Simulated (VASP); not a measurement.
# GaNiF6 (P1) in VASP: single point with PBE

Aim: the single point of GaNiF6 with PBE.

Program: VASP 6.6.1. These are calculated values, not measurements. Logs are shortened: lines on timing, memory, paths and dates and some standing lists are left out, and cuts for length are marked.

## 1. The cell of the first run

The typed cell holds 8 atoms: a = 5.032 Å, b = 4.961 Å, c = 5.291 Å, α = 62.89°, β = 90.68°, γ = 61.31°.

## 2. Single point, PBE

POSCAR

```
GaNiF6
1.0
    2.5826880000      4.3183970000      0.0146240000
   -2.5123390000      4.2777810000     -0.0506220000
   -2.4776890000      1.3938780000      4.4628030000
Ni Ga F
1 1 6
Direct
    0.5233960000      0.9929450000      0.5416080000
    0.0000880000      0.0193690000      0.0198520000
    0.4090080000      0.5894220000      0.2175740000
    0.9895740000      0.1299490000      0.2636450000
    0.8455130000      0.7290640000      0.2716940000
    0.5885800000      0.4345810000      0.7606060000
    0.9181900000      0.8626250000      0.6903290000
    0.2110130000      0.1827210000      0.7701930000
```

INCAR.step1

```
PREC = Accurate ; ENCUT = 520
EDIFF = 1E-7 ; ISMEAR = 1
SIGMA = 0.0415 ; LREAL = F
LASPH = T ; NELM = 100
ALGO = Fast ; ISIF = 2
LWAVE = F ; LCHARG = T
LMAXMIX = 4 ; GGA = PE
NBANDS = 42
```

KPOINTS.step1

```
Automatic mesh
0
Gamma
  4 5 4
  0.5 0.5 0
```

INCAR.step2

```
PREC = Accurate ; ENCUT = 520
EDIFF = 1E-7 ; ISMEAR = -5
SIGMA = 0.0415 ; LREAL = F
LASPH = T ; NELM = 100
ALGO = Fast ; ISIF = 2
LWAVE = F ; LCHARG = F
LMAXMIX = 4 ; GGA = PE
LORBIT = 10 ; NBANDS = 42
NEDOS = 2001 ; ICHARG = 11
```

KPOINTS.step2

```
Automatic mesh
0
Gamma
  6 8 6
```

Potentials or basis: VASP PAW PBE potentials, release 64 (Ni, Ga_d, F).

Started as:

```bash
cat potpaw_PBE.64/Ni/POTCAR potpaw_PBE.64/Ga_d/POTCAR potpaw_PBE.64/F/POTCAR > POTCAR
cp INCAR.step1 INCAR
cp KPOINTS.step1 KPOINTS
mpirun -np 1 vasp_std > vasp.out
cp INCAR.step2 INCAR
cp KPOINTS.step2 KPOINTS
mpirun -np 1 vasp_std > vasp.out
```

OUTCAR:

```text
PREC = Accurate
   ENCUT = 520
   EDIFF = 1E-7
   ISMEAR = -5
   LREAL = F
   LASPH = T
   NELM = 100
   ISIF = 2
   GGA = PE
   LORBIT = 10
   ICHARG = 11

 ion  position               nearest neighbor table
   1  0.523  0.993  0.542-   7 1.80   8 2.12   6 2.31   3 2.40   5 2.47
   2  0.000  0.019  0.020-   4 1.61   8 1.85   3 1.89   6 1.92   5 1.95   7 2.31
   3  0.409  0.589  0.218-   2 1.89   1 2.40
   4  0.990  0.130  0.264-   2 1.61
   5  0.846  0.729  0.272-   2 1.95   1 2.47
   6  0.589  0.435  0.761-   2 1.92   1 2.31
   7  0.918  0.863  0.690-   1 1.80   2 2.31
   8  0.211  0.183  0.770-   2 1.85   1 2.12

  LATTYP: Found a triclinic cell.
 ALAT       =     8.8659366892
 B/A-ratio  =     0.5675433306
 C/A-ratio  =     0.5968186189
 COS(alpha) =     0.0118127438
 COS(beta)  =     0.3485481790
 COS(gamma) =     0.8432189420

  Lattice vectors:

 A1 = (   2.5480380000,   7.2023000000,  -4.4988010000)
 A2 = (   2.5826880000,   4.3183970000,   0.0146240000)
 A3 = (   2.4776890000,  -1.3938780000,  -4.4628030000)

Analysis of symmetry for initial positions (statically):
=====================================================================
 Subroutine PRICEL returns:
 Original cell was already a primitive cell.

 Routine SETGRP: Setting up the symmetry group for a
 triclinic supercell.

 Subroutine GETGRP returns: Found  1 space group operations
 (whereof  1 operations were pure point group operations)
 out of a pool of  2 trial point group operations.

The static configuration has the point symmetry C_1 .

Analysis of symmetry for dynamics (positions and initial velocities):
=====================================================================
 Subroutine PRICEL returns:
 Original cell was already a primitive cell.

 Routine SETGRP: Setting up the symmetry group for a
 triclinic supercell.

 Subroutine GETGRP returns: Found  1 space group operations
 (whereof  1 operations were pure point group operations)
 out of a pool of  2 trial point group operations.

The dynamic configuration has the point symmetry C_1 .

 Subroutine INISYM returns: Found  1 space group operations
 (whereof  1 operations are pure point group operations),
 and found     1 'primitive' translations

----------------------------------------------------------------------------------------

                                     Primitive cell

  volume of cell :      98.5517

  direct lattice vectors                    reciprocal lattice vectors
     2.582688000  4.318397000  0.014624000     0.194430540  0.115041170  0.072014170
    -2.512339000  4.277781000 -0.050622000    -0.195346975  0.117321820 -0.145097455
    -2.477689000  1.393878000  4.462803000    -0.002852962  0.000953818  0.222192586

  length of vectors
     5.031803237  4.961231714  5.291356090     0.237115470  0.270144631  0.222212949

  position of ions in fractional coordinates (direct lattice)
     0.523396000  0.992945000  0.541608000
     0.000088000  0.019369000  0.019852000
     0.409008000  0.589422000  0.217574000
     0.989574000  0.129949000  0.263645000
     0.845513000  0.729064000  0.271694000
     0.588580000  0.434581000  0.760606000
     0.918190000  0.862625000  0.690329000
     0.211013000  0.182721000  0.770193000

  ion indices of the primitive-cell ions
   primitive index   ion index
                 1           1
                 2           2
                 3           3
                 4           4
                 5           5
                 6           6
                 7           7
                 8           8

----------------------------------------------------------------------------------------

 KPOINTS: Automatic mesh

Automatic generation of k-mesh.
 Grid dimensions read from file:
 generate k-points for:    6    8    6

 Generating k-lattice:

  Cartesian coordinates                     Fractional coordinates (reciprocal lattice)
     0.032405090  0.019173528  0.012002362     0.166666667  0.000000000  0.000000000
    -0.024418372  0.014665227 -0.018137182     0.000000000  0.125000000  0.000000000
    -0.000475494  0.000158970  0.037032098    -0.000000000  0.000000000  0.166666667

  Length of vectors
     0.039519245  0.033768079  0.037035491

  Shift w.r.t. Gamma in fractional coordinates (k-lattice)
     0.000000000  0.000000000  0.000000000

 TETIRR: Found    864 inequivalent tetrahedra from     1728

 Subroutine IBZKPT returns following result:
 ===========================================

 Found    148 irreducible k-points:

 Following reciprocal coordinates:
            Coordinates               Weight
  0.000000  0.000000  0.000000      1.000000
  0.166667  0.000000  0.000000      2.000000
  0.333333  0.000000  0.000000      2.000000
  0.500000  0.000000  0.000000      1.000000
  0.000000  0.125000 -0.000000      2.000000
  0.166667  0.125000  0.000000      2.000000
[... 16 lines left out ...]
  0.000000  0.500000 -0.000000      1.000000
  0.166667  0.500000  0.000000      2.000000
 [... further k-points ...]
   k-points           NKPTS =    148   k-points in BZ     NKDIM =    148   number of bands    NBANDS=     42
   number of dos      NEDOS =   2001   number of ions     NIONS =      8
   total plane-waves  NPLWV =  64000
   dimension x,y,z NGX =    40 NGY =   40 NGZ =   40
   dimension x,y,z NGXF=    80 NGYF=   80 NGZF=   80
   ions per type =               1   1   6
   NGX,Y,Z   is equivalent  to a cutoff of  13.22, 13.40, 12.57 a.u.
   NGXF,Y,Z  is equivalent  to a cutoff of  26.43, 26.81, 25.13 a.u.
 SYSTEM =  unknown system
   PREC   = accura    normal or accurate (medium, high low for compatibility)
   ISTART =      0    job   : 0-new  1-cont  2-samecut
   ICHARG =     11    charge: 1-file 2-atom 10-const
   ISPIN  =      1    spin polarized calculation?
   LNONCOLLINEAR =      F non collinear calculations
   LSORBIT =      F    spin-orbit coupling
   LASPH  =      T    aspherical Exc in radial PAW
   ENCUT  =  520.0 eV  38.22 Ry    6.18 a.u.   9.36  9.22  9.84*2*pi/ulx,y,z
   NELM   =    100;   NELMIN=  2; NELMDL=  0     # of ELM steps
   EDIFF  = 0.1E-06   stopping-criterion for ELM
   LREAL  =      F    real-space projection
   EDIFFG = 0.1E-05   stopping-criterion for IOM
   NSW    =      0    number of steps for IOM
   IBRION =     -1    ionic relax: 0-MD 1-quasi-New 2-CG
   NFREE  =      0    steps in history (QN), initial steepest desc. (CG)
   ISIF   =      2    stress and relaxation
   ISYM   =      2    0-nonsym 1-usesym 2-fastsym
   POTIM  = 0.5000    time-step for ionic-motion
   TEBEG  =    0.0;   TEEND  =   0.0 temperature during run
   PSTRESS=    0.0 pullay stress
   NELECT =      65.0000    total number of electrons
   NUPDOWN=      -1.0000    fix difference up-down
   EMIN   =  10.00;   EMAX   =-10.00  energy-range for DOS
   EFERMI =   0.00;   METHOD = LEGACY
   ISMEAR =    -5;   SIGMA  =   0.04  broadening in eV -4-tet -1-fermi 0-gaus
   EFERMI_NEDOS =   21; number of points for ismear=-14 and -15
   IALGO  =     68    algorithm
   IMIX   =      4    mixing-type and parameters
     AMIX     =   0.40;   BMIX     =  1.00
     AMIX_MAG =   1.60;   BMIX_MAG =  1.00
  volume/ion in A,a.u.               =      12.32        83.13
  Fermi-wavevector in a.u.,A,eV,Ry     =   1.425032  2.692920 27.629571  2.030716
  Thomas-Fermi vector in A             =   2.545460
   LORBIT       =     10    0 simple, 1 ext, 2 COOP (PROOUT), +10 PAW based schemes
   GGA     = PE    functional components
   LHFCALC =     F    Hartree Fock is set to
   AEXX    =    0.0000 exact exchange contribution
   IVDW    =     0    specifies the selected vdW correction
   LEPSILON=     F    determine dielectric tensor
   LRPA    =     F    only Hartree local field effects (RPA)
 non-spin polarized calculation
 RMM-DIIS sequential band-by-band and
 Fermi weights with tetrahedron method with Bloechl corrections
  energy-cutoff  :      520.00
  volume of cell :       98.55
 maximum number of plane-waves:      2676
 NGX is ok and might be reduce to    40

 number of electron      64.9999993 magnetization

 Free energy of the ion-electron system (eV)
  ---------------------------------------------------
  ext. energy  EPLUGINS =         0.00000000
  ---------------------------------------------------
  free energy    TOTEN  =       -30.54969755 eV

  energy without entropy =      -30.54969755  energy(sigma->0) =      -30.54969755

 E-fermi :  -0.9362     XC(G=0):  -9.7810

 val. band max:       -0.9341549126   @ k =   0.5000   0.2500   0.1667
 cond. band min:      -0.9381967038   @ k =   0.1667   0.5000   0.1667
 fundamental gap:     -0.0040417911
 Fermi energy:        -0.9361818455

 k-point     1 :       0.0000    0.0000    0.0000
  band No.  band energies     occupation
      1     -23.0055      2.00000
      2     -22.2670      2.00000
      3     -22.1287      2.00000
      4     -21.5708      2.00000
      5     -21.3140      2.00000
      6     -21.0457      2.00000
[... 34 lines left out ...]
     41      12.9270      0.00000
     42      13.6029      0.00000

 k-point     2 :       0.1667    0.0000    0.0000
  band No.  band energies     occupation
      1     -22.9833      2.00000
      2     -22.2641      2.00000
      3     -22.1353      2.00000
      4     -21.5752      2.00000
      5     -21.3228      2.00000
      6     -21.0605      2.00000
[... 979 lines left out ...]
     41      13.8997      0.00000
     42      14.2633      0.00000

 k-point    24 :       0.1667    0.5000    0.0000
  band No.  band energies     occupation
      1     -22.8700      2.00000
      2     -22.2663      2.00000
      3     -22.1650      2.00000
      4     -21.5976      2.00000
      5     -21.4165      2.00000
      6     -21.0631      2.00000
[... 34 lines left out ...]
     41      13.5300      0.00000
     42      14.2152      0.00000

 [... further k-points ...]

------------------------ aborting loop because EDIFF is reached ----------------------------------------

  FORCE on cell =-STRESS in cart. coord.  units (eV):
  Direction    XX          YY          ZZ          XY          YZ          ZX
  --------------------------------------------------------------------------------------
  -------------------------------------------------------------------------------------
  Total       -0.4674418      0.8032031      6.2813439     -2.1774693      4.0633177     -4.1832643
  in kB       -7.5993098     13.0578590    102.1172612    -35.3996218     66.0582967    -68.0082964
  external PRESSURE =      35.8586035 kB  Pullay stress =       0.0000000 kB

 VOLUME and BASIS-vectors are now :
 -----------------------------------------------------------------------------
  energy-cutoff  :      520.00
  volume of cell :       98.55
      direct lattice vectors                 reciprocal lattice vectors
     2.582688000  4.318397000  0.014624000     0.194430540  0.115041170  0.072014170
    -2.512339000  4.277781000 -0.050622000    -0.195346975  0.117321820 -0.145097455
    -2.477689000  1.393878000  4.462803000    -0.002852962  0.000953818  0.222192586

 POSITION                                       TOTAL-FORCE (eV/Angst)
 -----------------------------------------------------------------------------------
     -2.48478      7.26277      2.37448        -0.054643     -0.543465     -0.364088
     -0.09762      0.11091      0.08762         3.361634     -4.193866     -3.823970
     -0.96357      4.59095      0.94713         0.958947     -1.425936      0.747298
      1.57605      5.19676      1.18449        -3.121549      5.353110      3.965842
     -0.32113      7.14875      1.18797        -1.073396     -0.292459     -0.386895
     -1.45624      5.46096      3.38104        -0.495926      1.223571     -0.494113
     -1.50623      8.61746      3.05056        -1.202490     -0.819296      1.419539
     -1.82238      2.76643      3.43106         1.627422      0.698341     -1.063613
 -----------------------------------------------------------------------------------
    total drift:                                0.000695      0.001330     -0.000870

  FREE ENERGIE OF THE ION-ELECTRON SYSTEM (eV)
  ---------------------------------------------------
  free  energy   TOTEN  =       -30.5496975479 eV

  energy  without entropy=      -30.5496975479  energy(sigma->0) =      -30.54969755

 total charge

# of ion       s       p       d       tot
------------------------------------------
    1        0.240   0.234   8.059   8.532
    2        0.661   0.821  10.399  11.881
    3        1.746   4.278   0.000   6.024
    4        1.751   4.393   0.000   6.145
    5        1.747   4.261   0.000   6.008
    6        1.744   4.285   0.000   6.028
    7        1.750   4.261   0.000   6.011
    8        1.743   4.312   0.000   6.055
--------------------------------------------------
tot         11.382  26.845  18.458  56.685
```

Wall time 7.8 min (1 thread of Intel Xeon 6975P-C (Granite Rapids), shared host); peak memory 0.62 GiB.

What came out:

```yaml
Valence_electrons_inside_the_program's_atomic_spheres: Ni 8.53; Ga 11.88; F 6.02, 6.14, 6.01, 6.03, 6.05 (each value once)
```

Caveat: an odd number of electrons without spin polarisation forces a metal; a magnetic or distorted state may lie lower; the run has no spin polarisation; semilocal functionals often make such compounds metallic where correlation or magnetic order opens a gap, which also shifts bond lengths; tetrahedron occupations give inexact forces and stress in metals. Spin polarisation is off, so any magnetic state and its effect on volume and gap are missing.
